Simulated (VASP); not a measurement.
SnPbO2: single point with PBE

Crystal: SnPbO2.

```
CELL_PARAMETERS angstrom
0.00007 3.96262 0.00199
-0.00987 0.00264 5.26234
7.84750 0.00023 -0.01604
ATOMIC_POSITIONS crystal
Sn 0.99995 0.21117 0.50023
Sn 0.99956 0.21062 0.00075
Pb 0.50021 0.76067 0.24955
Pb 0.50036 0.76171 0.74922
O 0.49998 0.01125 0.49994
O 0.50004 0.01051 0.00032
O 0.99994 0.00633 0.25005
O 0.99995 0.00774 0.74993
```

```yaml
Program: VASP 6.6.1
Task: single point
Functional: PBE
Potentials_or_basis: VASP PAW PBE potentials, release 64 (Sn_d, Pb_d, O)
Cutoff: 520 eV
k_mesh: 4 × 4 × 2
Occupations: gaussian, width 0.1 eV
Spin: no spin polarisation
```

The pressure is 0.1 GPa and the largest force is 0.063 eV/Å. The band gap on the k mesh is 1.10 eV.

Forces in eV/Å, atoms in the order of the input:
```
Sn  -0.001 -0.003  0.054
Sn   0.001  0.003  0.063
Pb  -0.001  0.001 -0.032
Pb   0.004 -0.001 -0.036
O    0.003  0.002 -0.012
O   -0.007 -0.003 -0.011
O    0.002  0.000 -0.006
O    0.000  0.001 -0.019
```

Stress tensor (GPa, compression positive):
```
 0.18  0.00  0.04
 0.00  0.11 -0.01
 0.04 -0.01  0.05
```

Levels at points of the mesh, in eV from the valence-band top:
| k point | band 36 | band 37 | band 38 | band 39 | band 40 | band 41 | band 42 | band 43 | band 44 | band 45 |
| --- | --- | --- | --- | --- | --- | --- | --- | --- | --- | --- |
| (0.00, 0.00, 0.00) | -2.10 | -2.08 | -2.08 | -1.55 | 0.00 | 2.03 | 3.04 | 3.13 | 4.50 | 5.28 |
| (0.50, 0.00, 0.00) | -2.12 | -1.67 | -1.57 | -1.32 | -1.07 | 1.10 | 1.11 | 3.10 | 3.20 | 4.59 |
| (0.00, 0.50, 0.00) | -2.09 | -2.09 | -1.62 | -1.33 | -0.76 | 1.86 | 2.60 | 2.78 | 3.85 | 3.97 |
| (0.50, 0.50, 0.00) | -1.68 | -1.61 | -1.49 | -1.32 | -0.77 | 2.59 | 2.75 | 3.07 | 3.10 | 4.06 |
| (0.00, 0.00, 0.50) | -2.52 | -2.46 | -2.45 | -0.23 | -0.23 | 3.27 | 3.28 | 3.38 | 3.38 | 4.57 |
| (0.50, 0.00, 0.50) | -2.53 | -1.82 | -1.81 | -1.38 | -1.37 | 2.26 | 2.27 | 2.38 | 2.40 | 4.94 |
| (0.00, 0.50, 0.50) | -2.52 | -1.71 | -1.71 | -0.98 | -0.97 | 2.14 | 2.15 | 3.01 | 3.02 | 4.45 |
| (0.50, 0.50, 0.50) | -2.15 | -1.92 | -1.91 | -1.06 | -1.05 | 2.89 | 2.90 | 3.15 | 3.15 | 4.10 |

It took 88 s on 1 thread of AMD EPYC 9R45 96-Core Processor (Zen 5), on a shared host, peak memory 0.3 GiB.

Caveat: spin-orbit coupling is left out, which moves the levels of the heavy elements. A k mesh can miss the band edges.
